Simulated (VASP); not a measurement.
# W2SeS3 (an interface model) in VASP: single point with PBEsol+D3(BJ)

Aim: the single point of W2SeS3 (an interface model) with PBEsol+D3(BJ).

Everything below comes from runs of VASP 6.6.1. Logs are shortened: lines on timing, memory, paths and dates and some standing lists are left out, and cuts for length are marked.

**1. The cell of the first run**

The cell holds layers of an interface, 6 atoms: a = 3.181 Å, b = 3.181 Å, c = 24.540 Å, α = 90.00°, β = 90.00°, γ = 120.00°.

**2. Single point, PBEsol+D3(BJ)**

INCAR

```
  ALGO = Normal
  DIPOL = 0.5 0.5 0.499
  EDIFF = 1E-6
  ENCUT = 400
  GGA = PS
  GGA_COMPAT = F
  IDIPOL = 3
  ISIF = 2
  ISMEAR = 0
  IVDW = 12
  LASPH = T
  LCHARG = F
  LDIPOL = T
  LREAL = F
  LWAVE = F
  NBANDS = 35
  NELM = 120
  NELMDL = -8
  PREC = Accurate
  SIGMA = 0.04
```

KPOINTS

```
k-points
0
Gamma
  12 12 1
```

POSCAR

```
W2SeS3
1.0
    3.1812229989      0.0000000000      0.0000000000
   -1.5906114995      2.7550199321      0.0000000000
    0.0000000000      0.0000000000     24.5400000000
S W Se
3 2 1
Direct
    0.6666666667      0.3333333333      0.3162633790
    0.6666666667      0.3333333333      0.4424800482
    0.0000000000      0.0000000000      0.5534791260
    0.3333333333      0.6666666667      0.3794966083
    0.3333333333      0.6666666667      0.6159778564
    0.0000000000      0.0000000000      0.6857830147
```

Potentials or basis: VASP PAW PBE potentials, release 64 (S, W_sv, Se).

Launch:

```sh
> cat potpaw_PBE.64/S/POTCAR potpaw_PBE.64/W_sv/POTCAR potpaw_PBE.64/Se/POTCAR > POTCAR
> mpirun -np 1 vasp_std > vasp.out
```

OUTCAR:

```text
EDIFF = 1E-6
   ENCUT = 400
   GGA = PS
   ISIF = 2
   ISMEAR = 0
   IVDW = 12
   LASPH = T
   LREAL = F
   NELM = 120
   NELMDL = -8
   PREC = Accurate
 IVDW          = 12

 ion  position               nearest neighbor table
   1  0.667  0.333  0.316-   4 2.40   4 2.40   4 2.40
   2  0.667  0.333  0.442-   4 2.40   4 2.40   4 2.40
   3  0.000  0.000  0.553-   5 2.39   5 2.39   5 2.39
   4  0.333  0.667  0.379-   2 2.40   2 2.40   2 2.40   1 2.40   1 2.40   1 2.40
   5  0.333  0.667  0.616-   3 2.39   3 2.39   3 2.39   6 2.51   6 2.51   6 2.51
   6  0.000  0.000  0.686-   5 2.51   5 2.51   5 2.51

  LATTYP: Found a hexagonal cell.
 ALAT       =     3.1812229989
 C/A-ratio  =     7.7140143927

  Lattice vectors:

 A1 = (   3.1812229989,   0.0000000000,   0.0000000000)
 A2 = (  -1.5906114995,   2.7550199321,   0.0000000000)
 A3 = (   0.0000000000,   0.0000000000,  24.5400000000)

Analysis of symmetry for initial positions (statically):
=====================================================================
 Subroutine PRICEL returns:
 Original cell was already a primitive cell.

 Routine SETGRP: Setting up the symmetry group for a
 hexagonal supercell.

 Subroutine GETGRP returns: Found  6 space group operations
 (whereof  6 operations were pure point group operations)
 out of a pool of 24 trial point group operations.

The static configuration has the point symmetry C_3v.

Analysis of symmetry for dynamics (positions and initial velocities):
=====================================================================
 Subroutine PRICEL returns:
 Original cell was already a primitive cell.

 Routine SETGRP: Setting up the symmetry group for a
 hexagonal supercell.

 Subroutine GETGRP returns: Found  6 space group operations
 (whereof  6 operations were pure point group operations)
 out of a pool of 24 trial point group operations.

The dynamic configuration has the point symmetry C_3v.

 Subroutine INISYM returns: Found  6 space group operations
 (whereof  6 operations are pure point group operations),
 and found     1 'primitive' translations

----------------------------------------------------------------------------------------

                                     Primitive cell

  volume of cell :     215.0767

  direct lattice vectors                    reciprocal lattice vectors
     3.181222999  0.000000000  0.000000000     0.314344515  0.181486890  0.000000000
    -1.590611500  2.755019932  0.000000000     0.000000000  0.362973780  0.000000000
     0.000000000  0.000000000 24.540000000     0.000000000  0.000000000  0.040749796

  length of vectors
     3.181222999  3.181222999 24.540000000     0.362973780  0.362973780  0.040749796

  position of ions in fractional coordinates (direct lattice)
     0.666666667  0.333333333  0.316263379
     0.666666667  0.333333333  0.442480048
     0.000000000  0.000000000  0.553479126
     0.333333333  0.666666667  0.379496608
     0.333333333  0.666666667  0.615977856
     0.000000000  0.000000000  0.685783015

  ion indices of the primitive-cell ions
   primitive index   ion index
                 1           1
                 2           2
                 3           3
                 4           4
                 5           5
                 6           6

----------------------------------------------------------------------------------------

 KPOINTS: k-points

Automatic generation of k-mesh.
 Grid dimensions read from file:
 generate k-points for:   12   12    1

 Generating k-lattice:

  Cartesian coordinates                     Fractional coordinates (reciprocal lattice)
     0.026195376  0.015123908  0.000000000     0.083333333  0.000000000  0.000000000
     0.000000000  0.030247815  0.000000000     0.000000000  0.083333333  0.000000000
     0.000000000  0.000000000  0.040749796     0.000000000  0.000000000  1.000000000

  Length of vectors
     0.030247815  0.030247815  0.040749796

  Shift w.r.t. Gamma in fractional coordinates (k-lattice)
     0.000000000  0.000000000  0.000000000

 Subroutine IBZKPT returns following result:
 ===========================================

 Found     19 irreducible k-points:

 Following reciprocal coordinates:
            Coordinates               Weight
  0.000000  0.000000  0.000000      1.000000
  0.083333  0.000000  0.000000      6.000000
  0.166667  0.000000  0.000000      6.000000
  0.250000  0.000000  0.000000      6.000000
  0.333333  0.000000  0.000000      6.000000
  0.416667  0.000000  0.000000      6.000000
[... 11 lines left out ...]
  0.333333  0.250000  0.000000     12.000000
  0.333333  0.333333  0.000000      2.000000
   k-points           NKPTS =     19   k-points in BZ     NKDIM =     19   number of bands    NBANDS=     35
   number of dos      NEDOS =    301   number of ions     NIONS =      6
   total plane-waves  NPLWV =  92160
   dimension x,y,z NGX =    24 NGY =   24 NGZ =  160
   dimension x,y,z NGXF=    48 NGYF=   48 NGZF=  320
   ions per type =               3   2   1
   NGX,Y,Z   is equivalent  to a cutoff of  12.54, 12.54, 10.84 a.u.
   NGXF,Y,Z  is equivalent  to a cutoff of  25.08, 25.08, 21.68 a.u.
 SYSTEM =  unknown system
   PREC   = accura    normal or accurate (medium, high low for compatibility)
   ISTART =      0    job   : 0-new  1-cont  2-samecut
   ICHARG =      2    charge: 1-file 2-atom 10-const
   ISPIN  =      1    spin polarized calculation?
   LNONCOLLINEAR =      F non collinear calculations
   LSORBIT =      F    spin-orbit coupling
   LASPH  =      T    aspherical Exc in radial PAW
   ENCUT  =  400.0 eV  29.40 Ry    5.42 a.u.   5.19  5.19 40.02*2*pi/ulx,y,z
   NELM   =    120;   NELMIN=  2; NELMDL= -8     # of ELM steps
   EDIFF  = 0.1E-05   stopping-criterion for ELM
   LREAL  =      F    real-space projection
   EDIFFG = 0.1E-04   stopping-criterion for IOM
   NSW    =      0    number of steps for IOM
   IBRION =     -1    ionic relax: 0-MD 1-quasi-New 2-CG
   NFREE  =      0    steps in history (QN), initial steepest desc. (CG)
   ISIF   =      2    stress and relaxation
   ISYM   =      2    0-nonsym 1-usesym 2-fastsym
   POTIM  = 0.5000    time-step for ionic-motion
   TEBEG  =    0.0;   TEEND  =   0.0 temperature during run
   PSTRESS=    0.0 pullay stress
   NELECT =      52.0000    total number of electrons
   NUPDOWN=      -1.0000    fix difference up-down
   EMIN   =  10.00;   EMAX   =-10.00  energy-range for DOS
   EFERMI =   0.00;   METHOD = LEGACY
   ISMEAR =     0;   SIGMA  =   0.04  broadening in eV -4-tet -1-fermi 0-gaus
   EFERMI_NEDOS =   21; number of points for ismear=-14 and -15
   IALGO  =     38    algorithm
   IMIX   =      4    mixing-type and parameters
     AMIX     =   0.40;   BMIX     =  1.00
     AMIX_MAG =   1.60;   BMIX_MAG =  1.00
  volume/ion in A,a.u.               =      35.85       241.90
  Fermi-wavevector in a.u.,A,eV,Ry     =   1.019870  1.927275 14.151893  1.040135
  Thomas-Fermi vector in A             =   2.153408
   LORBIT       =      0    0 simple, 1 ext, 2 COOP (PROOUT), +10 PAW based schemes
   GGA     = PS    functional components
   LHFCALC =     F    Hartree Fock is set to
   AEXX    =    0.0000 exact exchange contribution
   IVDW    =    12    specifies the selected vdW correction
   LEPSILON=     F    determine dielectric tensor
   LRPA    =     F    only Hartree local field effects (RPA)
 non-spin polarized calculation
 Gauss-broadening in eV      SIGMA  =   0.04
  energy-cutoff  :      400.00
  volume of cell :      215.08
 maximum number of plane-waves:      3929
 NGX is ok and might be reduce to    24
   NGX = 11   NGY = 11   NGZ = 81

 dipolmoment           0.000000      0.000000      0.000031 electrons x Angstroem

 number of electron      52.0000001 magnetization

 dipolmoment           0.000000      0.000000     -0.032606 electrons x Angstroem

 Free energy of the ion-electron system (eV)
  ---------------------------------------------------
  ext. energy  EPLUGINS =         0.00000000
  ---------------------------------------------------
  free energy    TOTEN  =       -49.40112299 eV

  energy without entropy =      -49.40112299  energy(sigma->0) =      -49.40112299

 E-fermi :   1.6825     XC(G=0):  -5.9737

 val. band max:        1.4552536514   @ k =   0.0000   0.0000   0.0000
 cond. band min:       2.4224498189   @ k =   0.3333   0.3333   0.0000
 fundamental gap:      0.9671961675
 Fermi energy:         1.6825344988

 k-point     1 :       0.0000    0.0000    0.0000
  band No.  band energies     occupation
      1     -73.2627      2.00000
      2     -73.1767      2.00000
      3     -37.5183      2.00000
      4     -37.4774      2.00000
      5     -37.3630      2.00000
      6     -37.3630      2.00000
[... 27 lines left out ...]
     34       4.0608      0.00000
     35       5.2684      0.00000

 k-point     2 :       0.0833    0.0000    0.0000
  band No.  band energies     occupation
      1     -73.2615      2.00000
      2     -73.1755      2.00000
      3     -37.5141      2.00000
      4     -37.4731      2.00000
      5     -37.3864      2.00000
      6     -37.3684      2.00000
[... 27 lines left out ...]
     34       4.0839      0.00000
     35       5.4915      0.00000

 k-point     3 :       0.1667    0.0000    0.0000
  band No.  band energies     occupation
      1     -73.2584      2.00000
      2     -73.1724      2.00000
      3     -37.5025      2.00000
      4     -37.4613      2.00000
      5     -37.4498      2.00000
      6     -37.3832      2.00000
[... 27 lines left out ...]
     34       4.5285      0.00000
     35       5.9340      0.00000
[... 533 lines left out ...]
 k-point    18 :       0.3333    0.2500    0.0000
  band No.  band energies     occupation
      1     -73.2440      2.00000
      2     -73.1580      2.00000
      3     -37.6444      2.00000
      4     -37.5498      2.00000
      5     -37.5418      2.00000
      6     -37.4492      2.00000
[... 27 lines left out ...]
     34       5.9883      0.00000
     35       6.5393      0.00000

 k-point    19 :       0.3333    0.3333    0.0000
  band No.  band energies     occupation
      1     -73.2434      2.00000
      2     -73.1575      2.00000
      3     -37.6181      2.00000
      4     -37.5824      2.00000
      5     -37.5230      2.00000
      6     -37.4894      2.00000
[... 27 lines left out ...]
     34       6.2696      0.00000
     35       6.3769      0.00000

------------------------ aborting loop because EDIFF is reached ----------------------------------------

 vacuum level on the upper side and lower side of the slab       (xc-potential included)        -0.340         0.236

 Edisp (eV)   -2.01964

 E8    (eV) :    -1.3477

  FORCE on cell =-STRESS in cart. coord.  units (eV):
  Direction    XX          YY          ZZ          XY          YZ          ZX
  --------------------------------------------------------------------------------------
  -------------------------------------------------------------------------------------
  Total      -1.56664    -1.56664     0.17236     0.00000     0.00000     0.00000
  in kB     -11.67042   -11.67042     1.28397     0.00000     0.00000     0.00000
  external pressure =       -7.35 kB  Pullay stress =        0.00 kB

 VOLUME and BASIS-vectors are now :
 -----------------------------------------------------------------------------
  energy-cutoff  :      400.00
  volume of cell :      215.08
      direct lattice vectors                 reciprocal lattice vectors
     3.181222999  0.000000000  0.000000000     0.314344515  0.181486890  0.000000000
    -1.590611500  2.755019932  0.000000000     0.000000000  0.362973780  0.000000000
     0.000000000  0.000000000 24.540000000     0.000000000  0.000000000  0.040749796

 POSITION                                       TOTAL-FORCE (eV/Angst)
 -----------------------------------------------------------------------------------
      1.59061      0.91834      7.76110        -0.000000     -0.000000     -0.021752
      1.59061      0.91834     10.85846        -0.000000     -0.000000      0.017648
      0.00000      0.00000     13.58238        -0.000000      0.000000     -0.021606
     -0.00000      1.83668      9.31285        -0.000000      0.000000     -0.003138
     -0.00000      1.83668     15.11610         0.000000     -0.000000     -0.036210
      0.00000      0.00000     16.82912        -0.000000     -0.000000      0.065058
 -----------------------------------------------------------------------------------
    total drift:                                0.000000      0.000000      0.000039

  FREE ENERGIE OF THE ION-ELECTRON SYSTEM (eV)
  ---------------------------------------------------
  free  energy   TOTEN  =       -51.4207668073 eV

  energy  without entropy=      -51.4207668073  energy(sigma->0) =      -51.42076681

 vacuum level on the upper side and lower side of the slab         5.755         6.393
```

It took 6.9 min on 1 thread of Intel Xeon 8259CL, shared host; peak memory 0.35 GiB.

What came out:

- Free energy: -51.4208 eV
- Largest force: 0.065 eV/Å
- Band gap on the k mesh: 0.97 eV (least direct gap 1.74 eV)
- Dispersion energy per atom: -0.337 eV

Forces on the atoms (eV/Å):
```
S    0.000  0.000 -0.022
S    0.000  0.000  0.018
S    0.000  0.000 -0.022
W    0.000  0.000 -0.003
W    0.000  0.000 -0.036
Se   0.000  0.000  0.065
```

Caveat: the PAW data sets were made with another functional, which shifts forces and pressure a little; spin-orbit coupling is left out, which moves the levels of the heavy elements.
